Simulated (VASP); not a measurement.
Crystal: B2N.

```xyz
3
Lattice="3.7287 0.0000 0.0000 -1.8644 3.2292 0.0000 0.0000 0.0000 2.4058" Properties=species:S:1:pos:R:3 pbc="T T T"
B     0.0000    2.1528    1.2029
B     1.8644    1.0764    1.2029
N     0.0000    0.0000    0.0000
```

The cell was generated, and may not be a known phase.

- Program: VASP 6.6.1
- Task: relaxation of cell and atoms
- Functional: PBE
- Potentials or basis: VASP PAW PBE potentials, release 64 (B, N)
- Cutoff: 600 eV
- k mesh: 6 × 6 × 8
- Occupations: gaussian, width 0.2 eV
- Spin: no spin polarisation

At the start: pressure -31.3 GPa; volume 9.66 Å³/atom.

Q: Where does the relaxation end?

A: Over 13 steps the energy falls by 1008.6 meV/atom and the volume is 7.41 Å³/atom (-23.2 %); space group P6/mmm (No. 191, to 0.1 Å) before and after.

Step by step:
```csv
step,energy change (eV),largest force (eV/Å),pressure (GPa),volume (Å³)
1,0.0000,0.0000,-31.33,28.97
2,-1.2123,0.0000,-5.69,21.73
3,-1.2654,0.0000,4.99,20.56
4,-1.9245,0.0000,17.01,19.62
5,-0.4531,0.0000,136.91,15.94
6,-2.4420,0.0000,39.09,18.50
7,-2.4399,0.0000,45.33,18.25
8,-2.6485,0.0000,39.60,18.79
9,-2.7138,0.0000,33.69,19.75
10,-2.7292,0.0000,34.84,19.53
11,-2.9165,0.0000,19.58,20.53
12,-3.0243,0.0000,2.14,22.04
13,-3.0259,0.0000,0.23,22.24
```

Final structure:
```xyz
3
Lattice="2.9466 0.0000 0.0000 -1.4733 2.5518 0.0000 0.0000 0.0000 2.9573" Properties=species:S:1:pos:R:3 pbc="T T T"
B     0.0000    1.7012    1.4787
B     1.4733    0.8506    1.4787
N     0.0000    0.0000    0.0000
```

Caveat: the volume moved by over 15 % at a fixed basis, so the end points are rough; an odd number of electrons without spin polarisation forces a metal; a magnetic or distorted state may lie lower.

The PBE cell relaxation behind this (3 atoms in its input) needed 1.7 min on one MPI rank of Intel Xeon (Emerald Rapids). Command: `mpirun -np 1 vasp_std > vasp.out`. The host was shared with other jobs.
